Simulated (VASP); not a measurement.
Here is a VASP 6.6.1 calculation.

INCAR

```
SYSTEM = Sr
PREC = Accurate ; ENCUT = 520
EDIFF = 1E-6 ; ISMEAR = -1
SIGMA = 0.05 ; LREAL = .False.
LASPH = .True. ; NELM = 80
ALGO = Normal ; ISIF = 2
LWAVE = .False. ; LCHARG = .False.
GGA = CA ; NBANDS = 11
```

File KPOINTS:

```
Automatic mesh
0
Gamma
  13 13 13
  0 0 0
```

File POSCAR:

```
Sr
1.0
    0.0000000000      2.8472169528      2.8472169528
    2.8472169528      0.0000000000      2.8472169528
    2.8472169528      2.8472169528      0.0000000000
Sr
1
Direct
    0.0000000000      0.0000000000      0.0000000000
```

Potentials or basis: VASP PAW LDA potentials, release 64 (Sr_sv).

Command:

```bash
$ cat potpaw_LDA.64/Sr_sv/POTCAR > POTCAR
$ mpirun -np 1 vasp_std > vasp.out
```

Q: Estimate the pressure.

A: 0.8 GPa.

Timing: the LDA single point behind this took 27 s of wall time on one MPI rank of Intel Xeon 8481C. The host was shared with other jobs.
